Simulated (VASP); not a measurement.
# PtF2 (Cmm2) in VASP: notebook

The runs below take PtF2 through single point, relaxation of cell and atoms, with PBE.

All numbers are computed with VASP 6.6.1; they aren't measurements. Logs are shortened: lines on timing, memory, paths and dates and some standing lists are left out, and cuts for length are marked.

**1. The cell of the first run**

Symmetry: Cmm2, No. 35, orthorhombic system. Conventional cell: a = 3.595 Å, b = 4.823 Å, c = 4.689 Å, α = 90.00°, β = 90.00°, γ = 90.00°. Within 2.3 Å of Pt (site symmetry mm2) lie 2 F at 1.74 Å. Within 2.3 Å of F (site symmetry m) lie 1 Pt at 1.74 Å and 2 F at 1.74 to 1.86 Å.

The cell was built from a structure type or drawn by symmetry, and may not be a known phase.

**2. Single point, PBE**

File INCAR:

```
PREC = Accurate ; ENCUT = 520
EDIFF = 1E-7 ; ISMEAR = 0
SIGMA = 0.1 ; LREAL = False
LASPH = True ; NELM = 100
ALGO = Normal ; ISIF = 2
LWAVE = False ; LCHARG = False
GGA = PE ; NBANDS = 19
```

File KPOINTS:

```
Automatic mesh
0
Gamma
  6 6 4
```

File POSCAR:

```
PtF2
1.0
    1.7976173800     -2.4112845000      0.0000000000
    1.7976173800      2.4112845000      0.0000000000
    0.0000000000      0.0000000000      4.6893492800
Pt F
1 2
Direct
    0.5000000000      0.5000000000      0.2797485900
    0.7418291300      0.7418291300      0.6007451100
    0.2581708700      0.2581708700      0.6007451100
```

Potentials or basis: VASP PAW PBE potentials, release 64 (Pt, F).

Started as:

```sh
cat potpaw_PBE.64/Pt/POTCAR potpaw_PBE.64/F/POTCAR > POTCAR
mpirun -np 1 vasp_std > vasp.out
```

OUTCAR:

```text
PREC = Accurate
   ENCUT = 520
   EDIFF = 1E-7
   ISMEAR = 0
   LREAL = False
   LASPH = True
   NELM = 100
   ISIF = 2
   GGA = PE

 ion  position               nearest neighbor table
   1  0.500  0.500  0.280-   2 1.74   3 1.74
   2  0.742  0.742  0.601-   1 1.74   3 1.74   3 1.86
   3  0.258  0.258  0.601-   1 1.74   2 1.74   2 1.86

  LATTYP: Found a base centered orthorhombic cell.
 ALAT       =     3.5952347600
 B/A-ratio  =     1.3413780523
 C/A-ratio  =     1.3043235263

  Lattice vectors:

 A1 = (   1.7976173800,  -2.4112845000,   0.0000000000)
 A2 = (   1.7976173800,   2.4112845000,   0.0000000000)
 A3 = (   0.0000000000,   0.0000000000,   4.6893492800)

Analysis of symmetry for initial positions (statically):
=====================================================================
 Subroutine PRICEL returns:
 Original cell was already a primitive cell.

 Routine SETGRP: Setting up the symmetry group for a
 base centered orthorhombic supercell.

 Subroutine GETGRP returns: Found  4 space group operations
 (whereof  4 operations were pure point group operations)
 out of a pool of  8 trial point group operations.

The static configuration has the point symmetry C_2v.

Analysis of symmetry for dynamics (positions and initial velocities):
=====================================================================
 Subroutine PRICEL returns:
 Original cell was already a primitive cell.

 Routine SETGRP: Setting up the symmetry group for a
 base centered orthorhombic supercell.

 Subroutine GETGRP returns: Found  4 space group operations
 (whereof  4 operations were pure point group operations)
 out of a pool of  8 trial point group operations.

The dynamic configuration has the point symmetry C_2v.

 Subroutine INISYM returns: Found  4 space group operations
 (whereof  4 operations are pure point group operations),
 and found     1 'primitive' translations

----------------------------------------------------------------------------------------

                                     Primitive cell

  volume of cell :      40.6526

  direct lattice vectors                    reciprocal lattice vectors
     1.797617380 -2.411284500  0.000000000     0.278145953 -0.207358360  0.000000000
     1.797617380  2.411284500  0.000000000     0.278145953  0.207358360  0.000000000
     0.000000000  0.000000000  4.689349280     0.000000000  0.000000000  0.213249204

  length of vectors
     3.007610544  3.007610544  4.689349280     0.346933223  0.346933223  0.213249204

  position of ions in fractional coordinates (direct lattice)
     0.500000000  0.500000000  0.279748590
     0.741829130  0.741829130  0.600745110
     0.258170870  0.258170870  0.600745110

  ion indices of the primitive-cell ions
   primitive index   ion index
                 1           1
                 2           2
                 3           3

----------------------------------------------------------------------------------------

 KPOINTS: Automatic mesh

Automatic generation of k-mesh.
 Grid dimensions read from file:
 generate k-points for:    6    6    4

 Generating k-lattice:

  Cartesian coordinates                     Fractional coordinates (reciprocal lattice)
     0.046357659 -0.034559727  0.000000000     0.166666667  0.000000000  0.000000000
     0.046357659  0.034559727  0.000000000     0.000000000  0.166666667  0.000000000
     0.000000000  0.000000000  0.053312301     0.000000000  0.000000000  0.250000000

  Length of vectors
     0.057822204  0.057822204  0.053312301

  Shift w.r.t. Gamma in fractional coordinates (k-lattice)
     0.000000000  0.000000000  0.000000000

 Subroutine IBZKPT returns following result:
 ===========================================

 Found     39 irreducible k-points:

 Following reciprocal coordinates:
            Coordinates               Weight
  0.000000  0.000000  0.000000      1.000000
  0.166667  0.000000  0.000000      4.000000
  0.333333  0.000000  0.000000      4.000000
  0.500000 -0.000000  0.000000      2.000000
  0.166667  0.166667  0.000000      2.000000
  0.333333  0.166667  0.000000      4.000000
[... 16 lines left out ...]
  0.333333  0.333333  0.250000      4.000000
  0.500000  0.333333  0.250000      8.000000
 [... further k-points ...]
   k-points           NKPTS =     39   k-points in BZ     NKDIM =     39   number of bands    NBANDS=     19
   number of dos      NEDOS =    301   number of ions     NIONS =      3
   total plane-waves  NPLWV =  20736
   dimension x,y,z NGX =    24 NGY =   24 NGZ =   36
   dimension x,y,z NGXF=    48 NGYF=   48 NGZF=   72
   ions per type =               1   2
   NGX,Y,Z   is equivalent  to a cutoff of  13.27, 13.27, 12.76 a.u.
   NGXF,Y,Z  is equivalent  to a cutoff of  26.53, 26.53, 25.53 a.u.
 SYSTEM =  unknown system
   PREC   = accura    normal or accurate (medium, high low for compatibility)
   ISTART =      0    job   : 0-new  1-cont  2-samecut
   ICHARG =      2    charge: 1-file 2-atom 10-const
   ISPIN  =      1    spin polarized calculation?
   LNONCOLLINEAR =      F non collinear calculations
   LSORBIT =      F    spin-orbit coupling
   LASPH  =      T    aspherical Exc in radial PAW
   ENCUT  =  520.0 eV  38.22 Ry    6.18 a.u.   5.59  5.59  8.72*2*pi/ulx,y,z
   NELM   =    100;   NELMIN=  2; NELMDL= -5     # of ELM steps
   EDIFF  = 0.1E-06   stopping-criterion for ELM
   LREAL  =      F    real-space projection
   EDIFFG = 0.1E-05   stopping-criterion for IOM
   NSW    =      0    number of steps for IOM
   IBRION =     -1    ionic relax: 0-MD 1-quasi-New 2-CG
   NFREE  =      0    steps in history (QN), initial steepest desc. (CG)
   ISIF   =      2    stress and relaxation
   ISYM   =      2    0-nonsym 1-usesym 2-fastsym
   POTIM  = 0.5000    time-step for ionic-motion
   TEBEG  =    0.0;   TEEND  =   0.0 temperature during run
   PSTRESS=    0.0 pullay stress
   NELECT =      24.0000    total number of electrons
   NUPDOWN=      -1.0000    fix difference up-down
   EMIN   =  10.00;   EMAX   =-10.00  energy-range for DOS
   EFERMI =   0.00;   METHOD = LEGACY
   ISMEAR =     0;   SIGMA  =   0.10  broadening in eV -4-tet -1-fermi 0-gaus
   EFERMI_NEDOS =   21; number of points for ismear=-14 and -15
   IALGO  =     38    algorithm
   IMIX   =      4    mixing-type and parameters
     AMIX     =   0.40;   BMIX     =  1.00
     AMIX_MAG =   1.60;   BMIX_MAG =  1.00
  volume/ion in A,a.u.               =      13.55        91.45
  Fermi-wavevector in a.u.,A,eV,Ry     =   1.373354  2.595263 25.661963  1.886101
  Thomas-Fermi vector in A             =   2.498878
   LORBIT       =      0    0 simple, 1 ext, 2 COOP (PROOUT), +10 PAW based schemes
   GGA     = PE    functional components
   LHFCALC =     F    Hartree Fock is set to
   AEXX    =    0.0000 exact exchange contribution
   IVDW    =     0    specifies the selected vdW correction
   LEPSILON=     F    determine dielectric tensor
   LRPA    =     F    only Hartree local field effects (RPA)
 non-spin polarized calculation
 Gauss-broadening in eV      SIGMA  =   0.10
  energy-cutoff  :      520.00
  volume of cell :       40.65
 maximum number of plane-waves:      1114
 NGX is ok and might be reduce to    24
   NGX = 11   NGY = 11   NGZ = 17

 number of electron      24.0000011 magnetization

 Free energy of the ion-electron system (eV)
  ---------------------------------------------------
  ext. energy  EPLUGINS =         0.00000000
  ---------------------------------------------------
  free energy    TOTEN  =        -5.67736164 eV

  energy without entropy =       -5.65603132  energy(sigma->0) =       -5.66669648

 E-fermi :   3.9905     XC(G=0): -10.4256

 val. band max:        3.9903814398   @ k =  -0.3333   0.3333   0.2500
 cond. band min:       4.0061230526   @ k =   0.0000   0.0000   0.0000
 fundamental gap:      0.0157416128
 Fermi energy:         3.9904992221

 k-point     1 :       0.0000    0.0000    0.0000
  band No.  band energies     occupation
      1     -22.6387      2.00000
      2     -18.5490      2.00000
      3      -6.0432      2.00000
      4      -4.0169      2.00000
      5      -2.9518      2.00000
      6      -1.8662      2.00000
[... 11 lines left out ...]
     18      21.4696      0.00000
     19      22.3163      0.00000

 k-point     2 :       0.1667    0.0000    0.0000
  band No.  band energies     occupation
      1     -22.4368      2.00000
      2     -18.8840      2.00000
      3      -5.5647      2.00000
      4      -3.8367      2.00000
      5      -2.9989      2.00000
      6      -2.0204      2.00000
[... 11 lines left out ...]
     18      18.9848      0.00000
     19      21.3323      0.00000

 k-point     3 :       0.3333    0.0000    0.0000
  band No.  band energies     occupation
      1     -21.8840      2.00000
      2     -19.6835      2.00000
      3      -4.6471      2.00000
      4      -3.3820      2.00000
      5      -2.8749      2.00000
      6      -2.3603      2.00000
[... 11 lines left out ...]
     18      18.7837      0.00000
     19      19.1604      0.00000

 k-point     4 :       0.5000   -0.0000    0.0000
  band No.  band energies     occupation
      1     -21.3754      2.00000
      2     -20.3077      2.00000
      3      -4.3448      2.00000
      4      -3.1981      2.00000
      5      -2.5940      2.00000
      6      -2.1560      2.00000
[... 11 lines left out ...]
     18      18.6750      0.00000
     19      19.6818      0.00000

 k-point     5 :       0.1667    0.1667    0.0000
  band No.  band energies     occupation
      1     -22.0171      2.00000
      2     -19.5544      2.00000
      3      -4.6251      2.00000
      4      -3.3420      2.00000
      5      -2.8634      2.00000
      6      -2.7320      2.00000
[... 11 lines left out ...]
     18      17.0477      0.00000
     19      20.3083      0.00000

 k-point     6 :       0.3333    0.1667    0.0000
  band No.  band energies     occupation
      1     -21.4245      2.00000
      2     -20.2430      2.00000
      3      -4.3552      2.00000
      4      -3.3546      2.00000
      5      -3.1726      2.00000
      6      -2.0005      2.00000
[... 11 lines left out ...]
     18      17.8981      0.00000
     19      18.9673      0.00000

 k-point     7 :       0.5000    0.1667    0.0000
  band No.  band energies     occupation
      1     -21.6151      2.00000
      2     -19.9144      2.00000
      3      -4.7126      2.00000
      4      -3.6295      2.00000
      5      -3.3258      2.00000
      6      -2.8186      2.00000
[... 11 lines left out ...]
     18      17.2995      0.00000
     19      20.3097      0.00000

 k-point     8 :      -0.3333    0.1667    0.0000
  band No.  band energies     occupation
      1     -22.1753      2.00000
      2     -19.1004      2.00000
      3      -5.7152      2.00000
      4      -3.6661      2.00000
      5      -3.1491      2.00000
      6      -3.1165      2.00000
[... 256 lines left out ...]
 k-point    20 :       0.5000    0.1667    0.2500
  band No.  band energies     occupation
      1     -21.6058      2.00000
      2     -19.9165      2.00000
      3      -4.6934      2.00000
      4      -3.6308      2.00000
      5      -3.3467      2.00000
      6      -2.9004      2.00000
[... 11 lines left out ...]
     18      16.9136      0.00000
     19      21.3156      0.00000

 k-point    21 :      -0.3333    0.1667    0.2500
  band No.  band energies     occupation
      1     -22.1656      2.00000
      2     -19.1035      2.00000
      3      -5.7299      2.00000
      4      -3.7407      2.00000
      5      -3.2155      2.00000
      6      -3.0947      2.00000
[... 11 lines left out ...]
     18      19.0532      0.00000
     19      20.5362      0.00000

 k-point    22 :      -0.1667    0.1667    0.2500
  band No.  band energies     occupation
      1     -22.4776      2.00000
      2     -18.6771      2.00000
      3      -6.1571      2.00000
      4      -4.0591      2.00000
      5      -2.9834      2.00000
      6      -2.4618      2.00000
[... 11 lines left out ...]
     18      19.1744      0.00000
     19      20.7322      0.00000

 k-point    23 :       0.3333    0.3333    0.2500
  band No.  band energies     occupation
      1     -21.4732      2.00000
      2     -20.0148      2.00000
      3      -4.7076      2.00000
      4      -4.2064      2.00000
      5      -3.4719      2.00000
      6      -2.8900      2.00000
[... 11 lines left out ...]
     18      17.1419      0.00000
     19      20.2044      0.00000

 k-point    24 :       0.5000    0.3333    0.2500
  band No.  band energies     occupation
      1     -21.8889      2.00000
      2     -19.3063      2.00000
      3      -5.8528      2.00000
      4      -4.4880      2.00000
      5      -3.5812      2.00000
      6      -3.2488      2.00000
[... 11 lines left out ...]
     18      17.6896      0.00000
     19      20.5958      0.00000

 [... further k-points ...]

------------------------ aborting loop because EDIFF is reached ----------------------------------------

  FORCE on cell =-STRESS in cart. coord.  units (eV):
  Direction    XX          YY          ZZ          XY          YZ          ZX
  --------------------------------------------------------------------------------------
  -------------------------------------------------------------------------------------
  Total       25.5269531      2.3046757     16.9020639      0.0000000      0.0000000      0.0000000
  in kB     1006.0539539     90.8305876    666.1346615      0.0000000      0.0000000      0.0000000
  external PRESSURE =     587.6730677 kB  Pullay stress =       0.0000000 kB

 VOLUME and BASIS-vectors are now :
 -----------------------------------------------------------------------------
  energy-cutoff  :      520.00
  volume of cell :       40.65
      direct lattice vectors                 reciprocal lattice vectors
     1.797617380 -2.411284500  0.000000000     0.278145953 -0.207358360  0.000000000
     1.797617380  2.411284500  0.000000000     0.278145953  0.207358360  0.000000000
     0.000000000  0.000000000  4.689349280     0.000000000  0.000000000  0.213249204

 POSITION                                       TOTAL-FORCE (eV/Angst)
 -----------------------------------------------------------------------------------
      1.79762      0.00000      1.31184        -0.000000      0.000000    -11.966381
      2.66705      0.00000      2.81710         7.287818      0.000000      5.983190
      0.92818      0.00000      2.81710        -7.287818      0.000000      5.983190
 -----------------------------------------------------------------------------------
    total drift:                               -0.000001     -0.000000      0.001088

  FREE ENERGIE OF THE ION-ELECTRON SYSTEM (eV)
  ---------------------------------------------------
  free  energy   TOTEN  =        -5.6773616402 eV

  energy  without entropy=       -5.6560313177  energy(sigma->0) =       -5.66669648
```

It took 28 s on 1 thread of AMD EPYC 7R13 (Zen 3), shared host; peak memory 0.14 GiB.

What came out:

| Item | Value |
| --- | --- |
| Free energy | -5.6774 eV |
| Pressure | 58.8 GPa |
| Largest force | 11.966 eV/Å |
| Band gap on the k mesh | zero (bands 12 and 13 overlap by 0.15 eV) |

Forces on the atoms (eV/Å):
```
Pt    0.000   0.000 -11.966
F     7.288   0.000   5.983
F    -7.288   0.000   5.983
```

Stress tensor (GPa, compression positive):
```
100.61   0.00   0.00
  0.00   9.08   0.00
  0.00   0.00  66.61
```

Caveat: the k points lie up to 0.36 Å⁻¹ apart; spin-orbit coupling is left out, which moves the levels of the heavy elements; forces of over 1 eV/Å act on the atoms, so gaps and moduli don't describe the material at rest.

**3. Relaxation of cell and atoms, PBE**

File INCAR:

```
PREC = Accurate
ENCUT = 600
EDIFF = 1E-6
ISMEAR = 0
SIGMA = 0.1
LREAL = F
LASPH = T
NELM = 60
ALGO = Normal
ISIF = 3
LWAVE = F
LCHARG = F
GGA = PE
IBRION = 2
NSW = 90
EDIFFG = -0.04
```

KPOINTS is that of step 2.

POSCAR is that of step 2.

Potentials or basis: VASP PAW PBE potentials, release 64 (Pt, F).

Started as:

```sh
cat potpaw_PBE.64/Pt/POTCAR potpaw_PBE.64/F/POTCAR > POTCAR
mpirun -np 1 vasp_std > vasp.out
```

It took 7.2 min on 1 thread of AMD EPYC 7R13 (Zen 3), shared host; peak memory 0.17 GiB.

It converged, with:

| Item | Value |
| --- | --- |
| Free energy | -11.6607 eV |
| Relaxed volume | 14.41 Å³/atom |
| Relaxed cell | a = 3.696 Å, b = 3.696 Å, c = 3.207 Å, α = 90.00°, β = 90.00°, γ = 99.37° |
| Space group after relaxing (to 0.1 Å) | Cmmm (No. 65) |
| Energy gained by relaxing | 1992.4 meV/atom |
| Ionic steps | 32 |
| Pressure after relaxing | -0.1 GPa |
| Largest force after relaxing | 0.008 eV/Å |
| Band gap on the k mesh | 0.46 eV (least direct gap 0.72 eV) |

Forces in eV/Å, atoms in the order of the input:
```
Pt   0.000  0.000 -0.008
F   -0.003  0.000  0.004
F    0.003  0.000  0.004
```

The path:
```
step  energy change (eV)  largest force (eV/Å)  pressure (GPa)  volume (Å³)
   1              0.0000               11.9549           58.74        40.65
   2              0.8477                1.6580          -15.81        75.61
   3              0.2489                0.9427          -13.77        69.30
   4             -0.1894                0.4272          -12.44        64.80
   5             -1.6740                2.0160           -8.19        51.97
   6             -2.2709                2.3044            0.73        46.13
   7             -2.2677                1.9214            7.93        44.16
   8             -2.2919                2.1893            3.29        45.31
   9             -2.8378                1.6274           -4.71        48.01
  10             -3.0045                2.1935           -7.20        49.64
  11             -3.4936                1.2935           -4.91        49.32
  12             -3.1633               10.7805           19.52        47.29
  13             -3.8013                1.5363           -0.59        48.81
  14             -3.8352                2.7346            2.87        48.49
  15             -4.0845                3.0752           -1.75        48.88
  16             -4.1963                3.4857           -6.81        49.06
  17             -4.7045                2.7571          -12.01        47.67
  18             -5.4288                1.2480           -4.33        42.90
  19             -5.4150                1.9811          -12.57        44.94
  20             -5.5213                0.9480          -10.25        44.03
  21             -5.7567                1.4435           11.84        40.60
  22             -5.7908                0.8341            5.45        41.46
  23             -5.9378                0.4164            1.33        42.02
  24             -5.9580                0.4364           -0.62        42.31
  25             -5.9581                0.4357           -0.49        42.29
  26             -5.9685                0.0562            0.90        42.21
  27             -5.9689                0.0905            1.30        42.18
  28             -5.9729                0.1213            0.46        42.56
  29             -5.9748                0.1954           -0.69        43.09
  30             -5.9771                0.0803           -0.11        43.20
  31             -5.9771                0.0553            0.02        43.23
  32             -5.9772                0.0076           -0.07        43.23
```

Final structure:
```
Pt F
1.0
     2.39160   -2.81854    0.00000
     2.39160    2.81854    0.00000
     0.00000    0.00000    3.20651
Pt F
1 2
Direct
  0.50000 0.50000 0.16048
  0.75521 0.75521 0.66038
  0.24479 0.24479 0.66038
```

Levels at points of the mesh, in eV from the valence-band top:
| k point | band 9 | band 10 | band 11 | band 12 | band 13 | band 14 | band 15 | band 16 |
| --- | --- | --- | --- | --- | --- | --- | --- | --- |
| (0.00, 0.00, 0.00) | -1.73 | -1.39 | -1.11 | -0.62 | 2.20 | 2.55 | 8.65 | 13.35 |
| (0.50, 0.00, 0.00) | -1.43 | -1.24 | -0.72 | -0.15 | 2.06 | 4.62 | 5.20 | 12.35 |
| (0.50, 0.50, 0.00) | -1.68 | -1.37 | -0.24 | -0.09 | 2.23 | 5.75 | 6.30 | 7.83 |
| (0.00, 0.00, 0.50) | -2.15 | -1.94 | -0.82 | -0.65 | 0.87 | 5.99 | 7.86 | 12.60 |
| (0.50, 0.00, 0.50) | -2.01 | -1.49 | -0.32 | -0.23 | 0.48 | 6.52 | 6.78 | 10.43 |
| (0.50, 0.50, 0.50) | -1.77 | -0.85 | -0.22 | 0.00 | 0.79 | 5.57 | 7.68 | 10.31 |

Caveat: a cell axis changed by over 15 % at a fixed basis, so the end point is rough; spin-orbit coupling is left out, which moves the levels of the heavy elements.
